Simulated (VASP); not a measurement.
# Zn (Fm-3m) in VASP: a series of runs, part 2 of 2

VASP 6.6.1.

**4. Single point, PBE**

This run uses another cell than the first one, of 15.14 Å³/atom, 1.053 times its volume.

The input, INCAR:

```
SYSTEM = Zn
ALGO = Normal
EDIFF = 1E-6
ENCUT = 520
GGA = PE
ISIF = 2
ISMEAR = -1
LASPH = .TRUE.
LCHARG = .FALSE.
LREAL = .FALSE.
LWAVE = .FALSE.
NBANDS = 12
NELM = 100
PREC = Accurate
SIGMA = 0.05
```

The input, KPOINTS:

```
k-points
0
G
  15 15 15
  0 0 0
```

The input, POSCAR:

```
Zn
1.0
    0.0000000000      1.9636449970      1.9636449970
    1.9636449970      0.0000000000      1.9636449970
    1.9636449970      1.9636449970      0.0000000000
Zn
1
Direct
    0.0000000000      0.0000000000      0.0000000000
```

Potentials or basis: VASP PAW PBE potentials, release 64 (Zn).

Command:

```bash
cat potpaw_PBE.64/Zn/POTCAR > POTCAR
mpirun -np 1 vasp_std > vasp.out
```

OUTCAR:

```text
SYSTEM = Zn
   EDIFF = 1E-6
   ENCUT = 520
   GGA = PE
   ISIF = 2
   ISMEAR = -1
   LASPH = .TRUE.
   LREAL = .FALSE.
   NELM = 100
   PREC = Accurate

 ion  position               nearest neighbor table
   1  0.000  0.000  0.000-

  LATTYP: Found a face centered cubic cell.
 ALAT       =     3.9272899940

  Lattice vectors:

 A1 = (   0.0000000000,   1.9636449970,   1.9636449970)
 A2 = (   1.9636449970,   0.0000000000,   1.9636449970)
 A3 = (   1.9636449970,   1.9636449970,   0.0000000000)

Analysis of symmetry for initial positions (statically):
[... 531 lines left out ...]
      7      15.1149      0.00000
      8      16.8475      0.00000
      9      18.7762      0.00000
     10      20.3986      0.00000
     11      21.2204      0.00000
     12      28.4168      0.00000

 [... further k-points ...]
[... 5 lines left out ...]
  --------------------------------------------------------------------------------------
  -------------------------------------------------------------------------------------
  Total        0.0368341      0.0368341      0.0368341      0.0000000      0.0000000      0.0000000
  in kB        3.8971052      3.8971052      3.8971052      0.0000000      0.0000000      0.0000000
  external PRESSURE =       3.8971052 kB  Pullay stress =       0.0000000 kB

 VOLUME and BASIS-vectors are now :
 -----------------------------------------------------------------------------
  energy-cutoff  :      520.00
  volume of cell :       15.14
      direct lattice vectors                 reciprocal lattice vectors
     0.000000000  1.963644997  1.963644997    -0.254628510  0.254628510  0.254628510
     1.963644997  0.000000000  1.963644997     0.254628510 -0.254628510  0.254628510
     1.963644997  1.963644997  0.000000000     0.254628510  0.254628510 -0.254628510

 POSITION                                       TOTAL-FORCE (eV/Angst)
 -----------------------------------------------------------------------------------
      0.00000      0.00000      0.00000         0.000000     -0.000000     -0.000000
 -----------------------------------------------------------------------------------
    total drift:                               -0.000000      0.000000     -0.000000

  FREE ENERGIE OF THE ION-ELECTRON SYSTEM (eV)
  ---------------------------------------------------
  free  energy   TOTEN  =        -1.0851729539 eV

  energy  without entropy=       -1.0828445007  energy(sigma->0) =       -1.08400873
```

stdout:

```text
POSCAR found type information on POSCAR Zn
 POSCAR found :  1 types and       1 ions
 scaLAPACK will be used
 LDA part: xc-table for (Slater+PW92), standard interpolation
 POSCAR, INCAR and KPOINTS ok, starting setup
 FFT: planning ... GRIDC
 FFT: planning ... GRID_SOFT
 FFT: planning ... GRID
 WAVECAR not read
 entering main loop
```

Wall time 8.9 s (1 thread of Intel Xeon 6975P-C, shared host); peak memory 0.15 GiB.

What came out:

- Free energy: -1.0852 eV
- Pressure: 0.4 GPa
- Band gap on the k mesh: zero (band 6 reaches 4.91 eV, above the bottom of band 7 at 1.87 eV)

**5. Single point, PBE (volume scaled by 1.025)**

The input, INCAR:

```
SYSTEM = Zn
  ALGO = Normal
  EDIFF = 1E-6
  ENCUT = 520
  GGA = PE
  ISIF = 2
  ISMEAR = -1
  LASPH = .TRUE.
  LCHARG = .FALSE.
  LREAL = .FALSE.
  LWAVE = .FALSE.
  NBANDS = 12
  NELM = 60
  PREC = Accurate
  SIGMA = 0.05
```

KPOINTS is that of step 4.

The input, POSCAR:

```
Zn
1.0
    0.0000000000      1.9798742040      1.9798742040
    1.9798742040      0.0000000000      1.9798742040
    1.9798742040      1.9798742040      0.0000000000
Zn
1
Direct
    0.0000000000      0.0000000000      0.0000000000
```

Potentials or basis: VASP PAW PBE potentials, release 64 (Zn).

Command:

```bash
cat potpaw_PBE.64/Zn/POTCAR > POTCAR
mpirun -np 1 vasp_std > vasp.out
```

OUTCAR:

```text
SYSTEM = Zn
   EDIFF = 1E-6
   ENCUT = 520
   GGA = PE
   ISIF = 2
   ISMEAR = -1
   LASPH = .TRUE.
   LREAL = .FALSE.
   NELM = 60
   PREC = Accurate

 ion  position               nearest neighbor table
   1  0.000  0.000  0.000-

  LATTYP: Found a face centered cubic cell.
 ALAT       =     3.9597484080

  Lattice vectors:

 A1 = (   0.0000000000,   1.9798742040,   1.9798742040)
 A2 = (   1.9798742040,   0.0000000000,   1.9798742040)
 A3 = (   1.9798742040,   1.9798742040,   0.0000000000)

Analysis of symmetry for initial positions (statically):
=====================================================================
 Subroutine PRICEL returns:
 Original cell was already a primitive cell.

 Routine SETGRP: Setting up the symmetry group for a
 face centered cubic supercell.

 Subroutine GETGRP returns: Found 48 space group operations
 (whereof 48 operations were pure point group operations)
 out of a pool of 48 trial point group operations.

The static configuration has the point symmetry O_h .

Analysis of symmetry for dynamics (positions and initial velocities):
=====================================================================
 Subroutine PRICEL returns:
 Original cell was already a primitive cell.

 Routine SETGRP: Setting up the symmetry group for a
 face centered cubic supercell.

 Subroutine GETGRP returns: Found 48 space group operations
 (whereof 48 operations were pure point group operations)
 out of a pool of 48 trial point group operations.

The dynamic configuration has the point symmetry O_h .

 Subroutine INISYM returns: Found 48 space group operations
 (whereof 48 operations are pure point group operations),
 and found     1 'primitive' translations

----------------------------------------------------------------------------------------

                                     Primitive cell

  volume of cell :      15.5218

  direct lattice vectors                    reciprocal lattice vectors
[... 106 lines left out ...]
  volume/ion in A,a.u.               =      15.52       104.75
  Fermi-wavevector in a.u.,A,eV,Ry     =   1.502522  2.839356 30.716157  2.257574
  Thomas-Fermi vector in A             =   2.613752
   LORBIT       =      0    0 simple, 1 ext, 2 COOP (PROOUT), +10 PAW based schemes
   GGA     = PE    functional components
   LHFCALC =     F    Hartree Fock is set to
   AEXX    =    0.0000 exact exchange contribution
   IVDW    =     0    specifies the selected vdW correction
   LEPSILON=     F    determine dielectric tensor
   LRPA    =     F    only Hartree local field effects (RPA)
 non-spin polarized calculation
  energy-cutoff  :      520.00
  volume of cell :       15.52
 maximum number of plane-waves:       432
 NGX is ok and might be reduce to    24
   NGX = 11   NGY = 11   NGZ = 11

 number of electron      12.0000002 magnetization

 Free energy of the ion-electron system (eV)
  ---------------------------------------------------
  ext. energy  EPLUGINS =         0.00000000
  ---------------------------------------------------
  free energy    TOTEN  =        -1.08388198 eV

  energy without entropy =       -1.08157166  energy(sigma->0) =       -1.08272682

 E-fermi :   2.8801     XC(G=0): -11.4575

 val. band max:        2.8223227486   @ k =   0.4667   0.0667   0.0000
 cond. band min:       2.9646953766   @ k =  -0.4667   0.2000   0.0000
 fundamental gap:      0.1423726279
 Fermi energy:         2.8801142444

 k-point     1 :       0.0000    0.0000    0.0000
  band No.  band energies     occupation
      1      -7.2506      2.00000
      2      -4.6417      2.00000
      3      -4.6417      2.00000
      4      -4.6417      2.00000
      5      -4.2785      2.00000
      6      -4.2785      2.00000
      7      20.8734      0.00000
      8      20.8734      0.00000
      9      20.8734      0.00000
     10      21.6419      0.00000
     11      23.6832      0.00000
     12      23.6832      0.00000
[... 331 lines left out ...]
 k-point    24 :       0.2000    0.1333    0.0000
  band No.  band energies     occupation
      1      -6.1178      2.00000
      2      -4.7815      2.00000
      3      -4.5060      2.00000
      4      -4.4947      2.00000
      5      -4.3363      2.00000
      6      -4.2110      2.00000
      7      14.7431      0.00000
      8      16.4395      0.00000
      9      18.3566      0.00000
     10      19.9010      0.00000
     11      20.8147      0.00000
     12      27.8846      0.00000

 [... further k-points ...]
[... 5 lines left out ...]
  --------------------------------------------------------------------------------------
  -------------------------------------------------------------------------------------
  Total       -0.1231747     -0.1231747     -0.1231747      0.0000000      0.0000000      0.0000000
  in kB      -12.7142054    -12.7142054    -12.7142054      0.0000000      0.0000000      0.0000000
  external PRESSURE =     -12.7142054 kB  Pullay stress =       0.0000000 kB

 VOLUME and BASIS-vectors are now :
 -----------------------------------------------------------------------------
  energy-cutoff  :      520.00
  volume of cell :       15.52
      direct lattice vectors                 reciprocal lattice vectors
     0.000000000  1.979874204  1.979874204    -0.252541297  0.252541297  0.252541297
     1.979874204  0.000000000  1.979874204     0.252541297 -0.252541297  0.252541297
     1.979874204  1.979874204  0.000000000     0.252541297  0.252541297 -0.252541297

 POSITION                                       TOTAL-FORCE (eV/Angst)
 -----------------------------------------------------------------------------------
      0.00000      0.00000      0.00000         0.000000      0.000000      0.000000
 -----------------------------------------------------------------------------------
    total drift:                               -0.000000      0.000000      0.000000

  FREE ENERGIE OF THE ION-ELECTRON SYSTEM (eV)
  ---------------------------------------------------
  free  energy   TOTEN  =        -1.0838819849 eV

  energy  without entropy=       -1.0815716620  energy(sigma->0) =       -1.08272682
```

stdout:

```text
POSCAR found type information on POSCAR Zn
 POSCAR found :  1 types and       1 ions
 scaLAPACK will be used
 LDA part: xc-table for (Slater+PW92), standard interpolation
 POSCAR, INCAR and KPOINTS ok, starting setup
 FFT: planning ... GRIDC
 FFT: planning ... GRID_SOFT
 FFT: planning ... GRID
 WAVECAR not read
 entering main loop
```

Wall time 10 s (1 thread of Intel Xeon 6975P-C, shared host); peak memory 0.15 GiB.

What came out:

```
Free energy            : -1.0839 eV
Pressure               : -1.3 GPa
Band gap on the k mesh : zero (band 6 reaches 4.70 eV, above the bottom of band 7 at 1.66 eV)
```

Levels at points of the mesh, in eV from the Fermi level:
| k point | band 2 | band 3 | band 4 | band 5 | band 6 | band 7 | band 8 | band 9 | band 10 | band 11 |
| --- | --- | --- | --- | --- | --- | --- | --- | --- | --- | --- |
| (0.00, 0.00, 0.00) | -7.52 | -7.52 | -7.52 | -7.16 | -7.16 | 17.99 | 17.99 | 17.99 | 18.76 | 20.80 |

Caveat: the cell differs from its parent crystal (volume scaled by 1.025).

**6. Single point, PBE (volume scaled by 1.05)**

The input, INCAR:

```
SYSTEM = Zn
ALGO = Normal ; EDIFF = 1E-6
ENCUT = 520 ; GGA = PE
ISIF = 2 ; ISMEAR = -1
LASPH = .True. ; LCHARG = .False.
LREAL = .False. ; LWAVE = .False.
NBANDS = 12 ; NELM = 80
PREC = Accurate ; SIGMA = 0.05
```

The input, KPOINTS:

```
k-points
0
Gamma
  15 15 15
  0 0 0
```

The input, POSCAR:

```
Zn
1.0
    0.0000000000      1.9958416210      1.9958416210
    1.9958416210      0.0000000000      1.9958416210
    1.9958416210      1.9958416210      0.0000000000
Zn
1
Direct
    0.0000000000      0.0000000000      0.0000000000
```

Potentials or basis: VASP PAW PBE potentials, release 64 (Zn).

Command:

```bash
cat potpaw_PBE.64/Zn/POTCAR > POTCAR
mpirun -np 1 vasp_std > vasp.out
```

OUTCAR:

```text
SYSTEM = Zn
   EDIFF = 1E-6
   ENCUT = 520
   GGA = PE
   ISIF = 2
   ISMEAR = -1
   LASPH = .True.
   LREAL = .False.
   NELM = 80
   PREC = Accurate

 ion  position               nearest neighbor table
   1  0.000  0.000  0.000-

  LATTYP: Found a face centered cubic cell.
 ALAT       =     3.9916832420

  Lattice vectors:

 A1 = (   0.0000000000,   1.9958416210,   1.9958416210)
 A2 = (   1.9958416210,   0.0000000000,   1.9958416210)
 A3 = (   1.9958416210,   1.9958416210,   0.0000000000)

Analysis of symmetry for initial positions (statically):
[... 531 lines left out ...]
      7      14.3868      0.00000
      8      16.0493      0.00000
      9      17.9485      0.00000
     10      19.4305      0.00000
     11      20.4287      0.00000
     12      27.3727      0.00000

 [... further k-points ...]
[... 5 lines left out ...]
  --------------------------------------------------------------------------------------
  -------------------------------------------------------------------------------------
  Total       -0.2660259     -0.2660259     -0.2660259     -0.0000000      0.0000000     -0.0000000
  in kB      -26.8056417    -26.8056417    -26.8056417     -0.0000000      0.0000000     -0.0000000
  external PRESSURE =     -26.8056417 kB  Pullay stress =       0.0000000 kB

 VOLUME and BASIS-vectors are now :
 -----------------------------------------------------------------------------
  energy-cutoff  :      520.00
  volume of cell :       15.90
      direct lattice vectors                 reciprocal lattice vectors
     0.000000000  1.995841621  1.995841621    -0.250520880  0.250520880  0.250520880
     1.995841621  0.000000000  1.995841621     0.250520880 -0.250520880  0.250520880
     1.995841621  1.995841621  0.000000000     0.250520880  0.250520880 -0.250520880

 POSITION                                       TOTAL-FORCE (eV/Angst)
 -----------------------------------------------------------------------------------
      0.00000      0.00000      0.00000        -0.000000     -0.000000     -0.000000
 -----------------------------------------------------------------------------------
    total drift:                                0.000000      0.000000      0.000000

  FREE ENERGIE OF THE ION-ELECTRON SYSTEM (eV)
  ---------------------------------------------------
  free  energy   TOTEN  =        -1.0789873544 eV

  energy  without entropy=       -1.0766335646  energy(sigma->0) =       -1.07781046
```

OSZICAR:

```text
N       E                     dE             d eps       ncg     rms          rms(c)
DAV:   1     0.412256269655E+02    0.41226E+02   -0.66052E+03  3004   0.154E+03
DAV:   2     0.117517452763E+00   -0.41108E+02   -0.38805E+02  2980   0.210E+02
DAV:   3    -0.116351034935E+01   -0.12810E+01   -0.12791E+01  3344   0.372E+01
DAV:   4    -0.116665557895E+01   -0.31452E-02   -0.31451E-02  3244   0.179E+00
DAV:   5    -0.116665815075E+01   -0.25718E-05   -0.25722E-05  3344   0.495E-02    0.250E+00
DAV:   6    -0.108461566558E+01    0.82042E-01   -0.44077E-01  3476   0.133E+01    0.196E+00
DAV:   7    -0.108073191352E+01    0.38838E-02   -0.82202E-03  3128   0.175E+00    0.987E-01
DAV:   8    -0.107897571794E+01    0.17562E-02   -0.11082E-03  3404   0.466E-01    0.389E-02
DAV:   9    -0.107898672713E+01   -0.11009E-04   -0.81082E-05  3828   0.113E-01    0.206E-02
DAV:  10    -0.107898735436E+01   -0.62723E-06   -0.41216E-06  3228   0.304E-02
   1 F= -.10789874E+01 E0= -.10778105E+01  d E =-.235379E-02
```

stdout:

```text
POSCAR found type information on POSCAR Zn
 POSCAR found :  1 types and       1 ions
 scaLAPACK will be used
 LDA part: xc-table for (Slater+PW92), standard interpolation
 POSCAR, INCAR and KPOINTS ok, starting setup
 FFT: planning ... GRIDC
 FFT: planning ... GRID_SOFT
 FFT: planning ... GRID
 WAVECAR not read
 entering main loop
```

Run time: 9.8 s. Hardware: 1 thread of Intel Xeon 6975P-C, shared host; peak memory 0.15 GiB.

Results:

| Item | Value |
| --- | --- |
| Free energy | -1.0790 eV |
| Pressure | -2.7 GPa |
| Band gap on the k mesh | zero (band 6 reaches 4.50 eV, above the bottom of band 7 at 1.47 eV) |

Levels at points of the mesh, in eV from the Fermi level:
```tsv
k point	band 4	band 5	band 6	band 7	band 8	band 9
(0.00, 0.00, 0.00)	-7.45	-7.10	-7.10	17.68	17.68	17.68
```

Caveat: the cell differs from its parent crystal (volume scaled by 1.05).

**7. Summary**

```csv
cell,gap on the mesh (eV),pressure (GPa)
"a = 2.730 Å, angles 60.0°, 1 atom",none,4.5
"a = 2.754 Å, angles 60.0°, 1 atom",none,2.3
"a = 2.777 Å, angles 60.0°, 1 atom",none,0.4
"a = 2.800 Å, angles 60.0°, 1 atom",none,-1.3
"a = 2.823 Å, angles 60.0°, 1 atom",none,-2.7
```

Alike in all rows: task single point; level PBE; potentials or basis VASP PAW PBE potentials, release 64 (Zn); no spin polarisation; k mesh 15 × 15 × 15; cutoff (eV) 520; smearing fermi-dirac 0.05 eV.

Total energies depend on the potentials used, so only differences within one code and one set of settings carry meaning.
